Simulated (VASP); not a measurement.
# TiO2 (I4_1/amd) in VASP: single point with PBE

Aim: the single point of TiO2 with PBE.

All numbers are computed with VASP 6.6.1; they aren't measurements. Logs are shortened: lines on timing, memory, paths and dates and some standing lists are left out, and cuts for length are marked.

## Step 1: The cell of the first run

Symmetry: I4_1/amd, No. 141, tetragonal system. The conventional cell has a = 3.784 Å, b = 3.784 Å, c = 9.515 Å, α = 90.00°, β = 90.00°, γ = 90.00°. Ti (site symmetry -4m2) has 6 O at 1.93 to 1.98 Å within 2.6 Å. Within 2.6 Å of O (site symmetry 2mm) lie 3 Ti at 1.93 to 1.98 Å and 2 O at 2.47 Å.

## Step 2: Single point, PBE

Contents of INCAR:

```
PREC = Accurate ; ENCUT = 600
EDIFF = 1E-6 ; ISMEAR = 0
SIGMA = 0.01 ; LREAL = F
LASPH = T ; NELM = 120
ALGO = Normal ; ISIF = 2
LWAVE = F ; LCHARG = T
GGA = PE ; LELF = T
LVHAR = T ; NBANDS = 33
GGA_COMPAT = F
```

Contents of KPOINTS:

```
Automatic mesh
0
Gamma
  6 6 6
```

Contents of POSCAR:

```
TiO2
1.0
   -1.8921000000      1.8921000000      4.7573000000
    1.8921000000     -1.8921000000      4.7573000000
    1.8921000000      1.8921000000     -4.7573000000
Ti O
2 4
Direct
    0.0000000000      0.0000000000      0.0000000000
    0.7500000000      0.2500000000      0.5000000000
    0.2081000000      0.2081000000      0.0000000000
    0.9581000000      0.4581000000      0.5000000000
    0.5419000000      0.0419000000      0.5000000000
    0.7919000000      0.7919000000      0.0000000000
```

Potentials or basis: VASP PAW PBE potentials, release 64 (Ti_sv, O).

Command:

```sh
cat potpaw_PBE.64/Ti_sv/POTCAR potpaw_PBE.64/O/POTCAR > POTCAR
mpirun -np 1 vasp_std > vasp.out
```

OUTCAR:

```text
PREC = Accurate
   ENCUT = 600
   EDIFF = 1E-6
   ISMEAR = 0
   LREAL = F
   LASPH = T
   NELM = 120
   ISIF = 2
   GGA = PE

 ion  position               nearest neighbor table
   1  0.000  0.000  0.000-   5 1.93   4 1.93   5 1.93   4 1.93   3 1.98   6 1.98
   2  0.750  0.250  0.500-   6 1.93   3 1.93   6 1.93   3 1.93   4 1.98   5 1.98
   3  0.208  0.208  0.000-   2 1.93   2 1.93   1 1.98
   4  0.958  0.458  0.500-   1 1.93   1 1.93   2 1.98
   5  0.542  0.042  0.500-   1 1.93   1 1.93   2 1.98
   6  0.792  0.792  0.000-   2 1.93   2 1.93   1 1.98

  LATTYP: Found a body centered tetragonal cell.
 ALAT       =     3.7842000000
 C/A-ratio  =     2.5142962846

  Lattice vectors:

 A1 = (  -1.8921000000,   1.8921000000,   4.7573000000)
 A2 = (   1.8921000000,  -1.8921000000,   4.7573000000)
 A3 = (   1.8921000000,   1.8921000000,  -4.7573000000)

Analysis of symmetry for initial positions (statically):
=====================================================================
 Subroutine PRICEL returns:
 Original cell was already a primitive cell.

 Routine SETGRP: Setting up the symmetry group for a
 body centered tetragonal supercell.

 Subroutine GETGRP returns: Found 16 space group operations
 (whereof  8 operations were pure point group operations)
 out of a pool of 16 trial point group operations.

The static configuration has the point symmetry D_2d.
 The point group associated with its full space group is D_4h.

Analysis of symmetry for dynamics (positions and initial velocities):
=====================================================================
 Subroutine PRICEL returns:
 Original cell was already a primitive cell.

 Routine SETGRP: Setting up the symmetry group for a
 body centered tetragonal supercell.

 Subroutine GETGRP returns: Found 16 space group operations
 (whereof  8 operations were pure point group operations)
 out of a pool of 16 trial point group operations.

The dynamic configuration has the point symmetry D_2d.
 The point group associated with its full space group is D_4h.

 Subroutine INISYM returns: Found 16 space group operations
 (whereof  8 operations are pure point group operations),
 and found     1 'primitive' translations

----------------------------------------------------------------------------------------

                                     Primitive cell

  volume of cell :      68.1253

  direct lattice vectors                    reciprocal lattice vectors
    -1.892100000  1.892100000  4.757300000     0.000000000  0.264256646  0.105101633
[... 99 lines left out ...]
   NFREE  =      0    steps in history (QN), initial steepest desc. (CG)
   ISIF   =      2    stress and relaxation
   ISYM   =      2    0-nonsym 1-usesym 2-fastsym
   POTIM  = 0.5000    time-step for ionic-motion
   TEBEG  =    0.0;   TEEND  =   0.0 temperature during run
   PSTRESS=    0.0 pullay stress
   NELECT =      48.0000    total number of electrons
   NUPDOWN=      -1.0000    fix difference up-down
   EMIN   =  10.00;   EMAX   =-10.00  energy-range for DOS
   EFERMI =   0.00;   METHOD = LEGACY
   ISMEAR =     0;   SIGMA  =   0.01  broadening in eV -4-tet -1-fermi 0-gaus
   EFERMI_NEDOS =   21; number of points for ismear=-14 and -15
   IALGO  =     38    algorithm
   IMIX   =      4    mixing-type and parameters
     AMIX     =   0.40;   BMIX     =  1.00
     AMIX_MAG =   1.60;   BMIX_MAG =  1.00
  volume/ion in A,a.u.               =      11.35        76.62
  Fermi-wavevector in a.u.,A,eV,Ry     =   1.456752  2.752862 28.873289  2.122127
  Thomas-Fermi vector in A             =   2.573634
   LORBIT       =      0    0 simple, 1 ext, 2 COOP (PROOUT), +10 PAW based schemes
   GGA     = PE    functional components
   LHFCALC =     F    Hartree Fock is set to
   AEXX    =    0.0000 exact exchange contribution
   IVDW    =     0    specifies the selected vdW correction
   LEPSILON=     F    determine dielectric tensor
   LRPA    =     F    only Hartree local field effects (RPA)
 non-spin polarized calculation
 Gauss-broadening in eV      SIGMA  =   0.01
  energy-cutoff  :      600.00
  volume of cell :       68.13
 maximum number of plane-waves:      2299
 NGX is ok and might be reduce to    48
   NGX = 21   NGY = 21   NGZ = 21

 number of electron      47.9999997 magnetization

 Free energy of the ion-electron system (eV)
  ---------------------------------------------------
  ext. energy  EPLUGINS =         0.00000000
  ---------------------------------------------------
  free energy    TOTEN  =       -53.83487415 eV

  energy without entropy =      -53.83487415  energy(sigma->0) =      -53.83487415

 E-fermi :   3.4061     XC(G=0): -10.7365

 val. band max:        3.3603484440   @ k =   0.5000   0.5000   0.0000
 cond. band min:       5.5032943274   @ k =   0.0000   0.0000   0.0000
 fundamental gap:      2.1429458834
 Fermi energy:         3.4061021552

 k-point     1 :       0.0000    0.0000    0.0000
  band No.  band energies     occupation
      1     -52.9950      2.00000
      2     -52.9344      2.00000
      3     -29.4621      2.00000
      4     -29.2209      2.00000
      5     -29.2209      2.00000
      6     -29.1490      2.00000
[... 853 lines left out ...]
     32       9.1111      0.00000
     33       9.2237      0.00000

 [... further k-points ...]

------------------------ aborting loop because EDIFF is reached ----------------------------------------

  FORCE on cell =-STRESS in cart. coord.  units (eV):
  Direction    XX          YY          ZZ          XY          YZ          ZX
  --------------------------------------------------------------------------------------
  -------------------------------------------------------------------------------------
  Total        2.2094005      2.2094005      2.7982644      0.0000000      0.0000000      0.0000000
  in kB       51.9608598     51.9608598     65.8098097      0.0000000      0.0000000      0.0000000
  external PRESSURE =      56.5771764 kB  Pullay stress =       0.0000000 kB

 VOLUME and BASIS-vectors are now :
 -----------------------------------------------------------------------------
  energy-cutoff  :      600.00
  volume of cell :       68.13
      direct lattice vectors                 reciprocal lattice vectors
    -1.892100000  1.892100000  4.757300000     0.000000000  0.264256646  0.105101633
     1.892100000 -1.892100000  4.757300000     0.264256646  0.000000000  0.105101633
     1.892100000  1.892100000 -4.757300000     0.264256646  0.264256646  0.000000000

 POSITION                                       TOTAL-FORCE (eV/Angst)
 -----------------------------------------------------------------------------------
      0.00000      0.00000      0.00000        -0.000000     -0.000000     -0.000000
      0.00000      1.89210      2.37865        -0.000000     -0.000000     -0.000000
      0.00000      0.00000      1.97999         0.000000      0.000000      0.122462
      0.00000      1.89210      4.35864        -0.000000     -0.000000      0.122462
      0.00000      1.89210      0.39866         0.000000      0.000000     -0.122462
      0.00000      0.00000      7.53461         0.000000      0.000000     -0.122462
 -----------------------------------------------------------------------------------
    total drift:                                0.000000     -0.000000     -0.000000

  FREE ENERGIE OF THE ION-ELECTRON SYSTEM (eV)
  ---------------------------------------------------
  free  energy   TOTEN  =       -53.8348741543 eV

  energy  without entropy=      -53.8348741543  energy(sigma->0) =      -53.83487415
```

It took 3.3 min on 1 thread of Intel Xeon 8481C, shared host; peak memory 0.35 GiB.

Results:

```yaml
Free_energy: -53.8349 eV
Pressure: 5.7 GPa
Largest_force: 0.122 eV/Å
Band_gap_on_the_k_mesh: 2.14 eV (least direct gap 2.45 eV)
```

Forces in eV/Å, atoms in the order of the input:
```
Ti   0.000  0.000  0.000
Ti   0.000  0.000  0.000
O    0.000  0.000  0.122
O    0.000  0.000  0.122
O    0.000  0.000 -0.122
O    0.000  0.000 -0.122
```

Caveat: the cell stands under pressure. A k mesh can miss the band edges.
